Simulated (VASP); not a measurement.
# Ba in VASP: single point with PBE

Aim: the single point of Ba with PBE.

Program: VASP 6.6.1. These are calculated values, not measurements. Logs are shortened: lines on timing, memory, paths and dates and some standing lists are left out, and cuts for length are marked.

### 1 The cell of the first run

The cell holds a sublattice, 1 atom: a = 4.065 Å, b = 4.065 Å, c = 7.367 Å, α = 90.00°, β = 90.00°, γ = 90.00°.

### 2 Single point, PBE

The input, INCAR:

```
PREC     = Accurate       # precision mode
ENCUT    = 400            # plane-wave cutoff, eV
EDIFF    = 1E-6           # SCF threshold, eV
ISMEAR   = 0              # smearing method
SIGMA    = 0.1            # smearing width, eV
LREAL    = F              # projectors in reciprocal space
LASPH    = T              # aspherical terms in the spheres
NELM     = 120            # most SCF steps
ALGO     = Normal         # electronic algorithm
ISIF     = 2              # what is computed and relaxed
LWAVE    = F              # write WAVECAR
LCHARG   = T              # write CHGCAR
GGA      = PE             # functional
LELF     = T              # ELF
LVHAR    = T            
NBANDS   = 11             # bands
GGA_COMPAT= F
```

The input, KPOINTS:

```
regular mesh
0
Gamma
  6 6 4
```

The input, POSCAR:

```
Ba
1.0
    4.0649710000      0.0000000000      0.0000000000
    0.0000000000      4.0649710000      0.0000000000
    0.0000000000      0.0000000000      7.3673930000
Ba
1
Direct
    0.5000000000      0.5000000000      0.5000000000
```

Potentials or basis: VASP PAW PBE potentials, release 64 (Ba_sv).

Started as:

```sh
cat potpaw_PBE.64/Ba_sv/POTCAR > POTCAR
mpirun -np 1 vasp_std > vasp.out
```

OUTCAR:

```text
PREC = Accurate
   ENCUT = 400
   EDIFF = 1E-6
   ISMEAR = 0
   LREAL = F
   LASPH = T
   NELM = 120
   ISIF = 2
   GGA = PE

 ion  position               nearest neighbor table
   1  0.500  0.500  0.500-

  LATTYP: Found a simple tetragonal cell.
 ALAT       =     4.0649710000
 C/A-ratio  =     1.8124097318

  Lattice vectors:

 A1 = (   4.0649710000,   0.0000000000,   0.0000000000)
 A2 = (   0.0000000000,   4.0649710000,   0.0000000000)
 A3 = (   0.0000000000,   0.0000000000,   7.3673930000)

Analysis of symmetry for initial positions (statically):
=====================================================================
 Subroutine PRICEL returns:
 Original cell was already a primitive cell.

 Routine SETGRP: Setting up the symmetry group for a
 simple tetragonal supercell.

 Subroutine GETGRP returns: Found 16 space group operations
 (whereof 16 operations were pure point group operations)
 out of a pool of 16 trial point group operations.

The static configuration has the point symmetry D_4h.

Analysis of symmetry for dynamics (positions and initial velocities):
=====================================================================
 Subroutine PRICEL returns:
 Original cell was already a primitive cell.

 Routine SETGRP: Setting up the symmetry group for a
 simple tetragonal supercell.

 Subroutine GETGRP returns: Found 16 space group operations
 (whereof 16 operations were pure point group operations)
 out of a pool of 16 trial point group operations.

The dynamic configuration has the point symmetry D_4h.

 Subroutine INISYM returns: Found 16 space group operations
 (whereof 16 operations are pure point group operations),
 and found     1 'primitive' translations

----------------------------------------------------------------------------------------

                                     Primitive cell

  volume of cell :     121.7387

  direct lattice vectors                    reciprocal lattice vectors
     4.064971000  0.000000000  0.000000000     0.246004215  0.000000000  0.000000000
     0.000000000  4.064971000  0.000000000     0.000000000  0.246004215  0.000000000
     0.000000000  0.000000000  7.367393000     0.000000000  0.000000000  0.135733223

  length of vectors
     4.064971000  4.064971000  7.367393000     0.246004215  0.246004215  0.135733223

  position of ions in fractional coordinates (direct lattice)
     0.500000000  0.500000000  0.500000000

  ion indices of the primitive-cell ions
   primitive index   ion index
                 1           1

----------------------------------------------------------------------------------------

 KPOINTS: regular mesh

Automatic generation of k-mesh.
 Grid dimensions read from file:
 generate k-points for:    6    6    4

 Generating k-lattice:

  Cartesian coordinates                     Fractional coordinates (reciprocal lattice)
     0.041000703  0.000000000  0.000000000     0.166666667  0.000000000  0.000000000
     0.000000000  0.041000703  0.000000000     0.000000000  0.166666667  0.000000000
     0.000000000  0.000000000  0.033933306     0.000000000  0.000000000  0.250000000

  Length of vectors
     0.041000703  0.041000703  0.033933306

  Shift w.r.t. Gamma in fractional coordinates (k-lattice)
     0.000000000  0.000000000  0.000000000

 Subroutine IBZKPT returns following result:
 ===========================================

 Found     30 irreducible k-points:

 Following reciprocal coordinates:
            Coordinates               Weight
  0.000000  0.000000  0.000000      1.000000
  0.166667  0.000000  0.000000      4.000000
  0.333333  0.000000  0.000000      4.000000
  0.500000  0.000000  0.000000      2.000000
  0.166667  0.166667  0.000000      4.000000
  0.333333  0.166667  0.000000      8.000000
[... 16 lines left out ...]
  0.333333  0.000000  0.500000      4.000000
  0.500000  0.000000  0.500000      2.000000
 [... further k-points ...]
   k-points           NKPTS =     30   k-points in BZ     NKDIM =     30   number of bands    NBANDS=     11
   number of dos      NEDOS =    301   number of ions     NIONS =      1
   total plane-waves  NPLWV =  37632
   dimension x,y,z NGX =    28 NGY =   28 NGZ =   48
   dimension x,y,z NGXF=    56 NGYF=   56 NGZF=   96
   ions per type =               1
   NGX,Y,Z   is equivalent  to a cutoff of  11.45, 11.45, 10.83 a.u.
   NGXF,Y,Z  is equivalent  to a cutoff of  22.90, 22.90, 21.66 a.u.
 SYSTEM =  unknown system
   PREC   = accura    normal or accurate (medium, high low for compatibility)
   ISTART =      0    job   : 0-new  1-cont  2-samecut
   ICHARG =      2    charge: 1-file 2-atom 10-const
   ISPIN  =      1    spin polarized calculation?
   LNONCOLLINEAR =      F non collinear calculations
   LSORBIT =      F    spin-orbit coupling
   LASPH  =      T    aspherical Exc in radial PAW
   ENCUT  =  400.0 eV  29.40 Ry    5.42 a.u.   6.63  6.63 12.01*2*pi/ulx,y,z
   NELM   =    120;   NELMIN=  2; NELMDL= -5     # of ELM steps
   EDIFF  = 0.1E-05   stopping-criterion for ELM
   LREAL  =      F    real-space projection
   EDIFFG = 0.1E-04   stopping-criterion for IOM
   NSW    =      0    number of steps for IOM
   IBRION =     -1    ionic relax: 0-MD 1-quasi-New 2-CG
   NFREE  =      0    steps in history (QN), initial steepest desc. (CG)
   ISIF   =      2    stress and relaxation
   ISYM   =      2    0-nonsym 1-usesym 2-fastsym
   POTIM  = 0.5000    time-step for ionic-motion
   TEBEG  =    0.0;   TEEND  =   0.0 temperature during run
   PSTRESS=    0.0 pullay stress
   NELECT =      10.0000    total number of electrons
   NUPDOWN=      -1.0000    fix difference up-down
   EMIN   =  10.00;   EMAX   =-10.00  energy-range for DOS
   EFERMI =   0.00;   METHOD = LEGACY
   ISMEAR =     0;   SIGMA  =   0.10  broadening in eV -4-tet -1-fermi 0-gaus
   EFERMI_NEDOS =   21; number of points for ismear=-14 and -15
   IALGO  =     38    algorithm
   IMIX   =      4    mixing-type and parameters
     AMIX     =   0.40;   BMIX     =  1.00
     AMIX_MAG =   1.60;   BMIX_MAG =  1.00
  volume/ion in A,a.u.               =     121.74       821.53
  Fermi-wavevector in a.u.,A,eV,Ry     =   0.711648  1.344820  6.890574  0.506443
  Thomas-Fermi vector in A             =   1.798815
   LORBIT       =      0    0 simple, 1 ext, 2 COOP (PROOUT), +10 PAW based schemes
   GGA     = PE    functional components
   LHFCALC =     F    Hartree Fock is set to
   AEXX    =    0.0000 exact exchange contribution
   IVDW    =     0    specifies the selected vdW correction
   LEPSILON=     F    determine dielectric tensor
   LRPA    =     F    only Hartree local field effects (RPA)
 non-spin polarized calculation
 Gauss-broadening in eV      SIGMA  =   0.10
  energy-cutoff  :      400.00
  volume of cell :      121.74
 maximum number of plane-waves:      2240
 NGX is ok and might be reduce to    28
   NGX = 13   NGY = 13   NGZ = 25

 number of electron      10.0000003 magnetization

 Free energy of the ion-electron system (eV)
  ---------------------------------------------------
  ext. energy  EPLUGINS =         0.00000000
  ---------------------------------------------------
  free energy    TOTEN  =        -1.07350538 eV

  energy without entropy =       -1.06170998  energy(sigma->0) =       -1.06760768

 E-fermi :  -0.1328     XC(G=0):  -5.1890

 val. band max:       -0.1437721557   @ k =   0.0000   0.0000   0.2500
 cond. band min:      -0.0818639562   @ k =   0.1667   0.1667   0.5000
 fundamental gap:      0.0619081995
 Fermi energy:        -0.1327803280

 k-point     1 :       0.0000    0.0000    0.0000
  band No.  band energies     occupation
      1     -29.7408      2.00000
      2     -15.0481      2.00000
      3     -14.5605      2.00000
      4     -14.5605      2.00000
      5      -2.2442      2.00000
      6      -0.0817      0.46974
      7      -0.0718      0.38851
      8       1.2225      0.00000
      9       2.9204      0.00000
     10       2.9204      0.00000
     11       3.9085      0.00000

 k-point     2 :       0.1667    0.0000    0.0000
  band No.  band energies     occupation
      1     -29.7307      2.00000
      2     -15.0328      2.00000
      3     -14.7034      2.00000
      4     -14.5482      2.00000
      5      -1.8659      2.00000
      6       0.0754      0.00324
      7       0.3478      0.00000
      8       0.8732      0.00000
      9       2.9883      0.00000
     10       3.0022      0.00000
     11       3.5115      0.00000

 k-point     3 :       0.3333    0.0000    0.0000
  band No.  band energies     occupation
      1     -29.7102      2.00000
      2     -15.0020      2.00000
      3     -14.9728      2.00000
      4     -14.5235      2.00000
      5      -1.0248      2.00000
      6       0.2505      0.00000
      7       0.4466      0.00000
      8       1.1546      0.00000
      9       2.6191      0.00000
     10       3.1792      0.00000
     11       3.3461      0.00000

 k-point     4 :       0.5000    0.0000    0.0000
  band No.  band energies     occupation
      1     -29.6999      2.00000
      2     -15.1004      2.00000
      3     -14.9863      2.00000
      4     -14.5111      2.00000
      5      -0.4114      1.99992
      6      -0.0226      0.11909
      7       0.7857      0.00000
      8       0.9536      0.00000
      9       2.2769      0.00000
     10       3.2757      0.00000
     11       3.6340      0.00000
[... 239 lines left out ...]
 k-point    22 :       0.1667    0.0000    0.5000
  band No.  band energies     occupation
      1     -29.7307      2.00000
      2     -15.0334      2.00000
      3     -14.7033      2.00000
      4     -14.5482      2.00000
      5      -1.6608      2.00000
      6      -0.1748      1.44755
      7       0.2368      0.00000
      8       0.9890      0.00000
      9       2.2373      0.00000
     10       2.9748      0.00000
     11       3.5150      0.00000

 k-point    23 :       0.3333    0.0000    0.5000
  band No.  band energies     occupation
      1     -29.7102      2.00000
      2     -15.0024      2.00000
      3     -14.9728      2.00000
      4     -14.5235      2.00000
      5      -0.8303      2.00000
      6      -0.1616      1.31625
      7       0.8471      0.00000
      8       1.4837      0.00000
      9       1.8354      0.00000
     10       2.6224      0.00000
     11       3.1588      0.00000

 k-point    24 :       0.5000    0.0000    0.5000
  band No.  band energies     occupation
      1     -29.6999      2.00000
      2     -15.1004      2.00000
      3     -14.9868      2.00000
      4     -14.5111      2.00000
      5      -0.3194      1.99170
      6      -0.2497      1.90169
      7       1.1356      0.00000
      8       1.5171      0.00000
      9       2.0110      0.00000
     10       2.2798      0.00000
     11       3.2594      0.00000

 [... further k-points ...]
[... 5 lines left out ...]
  --------------------------------------------------------------------------------------
  -------------------------------------------------------------------------------------
  Total        0.2650604      0.2650604     -0.3855670      0.0000000      0.0000000      0.0000000
  in kB        3.4884032      3.4884032     -5.0743646      0.0000000      0.0000000      0.0000000
  external PRESSURE =       0.6341473 kB  Pullay stress =       0.0000000 kB

 VOLUME and BASIS-vectors are now :
 -----------------------------------------------------------------------------
  energy-cutoff  :      400.00
  volume of cell :      121.74
      direct lattice vectors                 reciprocal lattice vectors
     4.064971000  0.000000000  0.000000000     0.246004215  0.000000000  0.000000000
     0.000000000  4.064971000  0.000000000     0.000000000  0.246004215  0.000000000
     0.000000000  0.000000000  7.367393000     0.000000000  0.000000000  0.135733223

 POSITION                                       TOTAL-FORCE (eV/Angst)
 -----------------------------------------------------------------------------------
      2.03249      2.03249      3.68370         0.000000      0.000000      0.000000
 -----------------------------------------------------------------------------------
    total drift:                               -0.000000      0.000000      0.000000

  FREE ENERGIE OF THE ION-ELECTRON SYSTEM (eV)
  ---------------------------------------------------
  free  energy   TOTEN  =        -1.0735053771 eV

  energy  without entropy=       -1.0617099828  energy(sigma->0) =       -1.06760768
```

Wall time 47 s (1 thread of Intel Xeon 8259CL, shared host); peak memory 0.18 GiB.

Results:

| Quantity | Value |
| --- | --- |
| Free energy | -1.0735 eV |
| Pressure | 0.1 GPa |
| Band gap on the k mesh | zero (band 5 reaches 0.14 eV, above the bottom of band 6 at -0.25 eV) |

Caveat: spin-orbit coupling is left out, which moves the levels of the heavy elements.
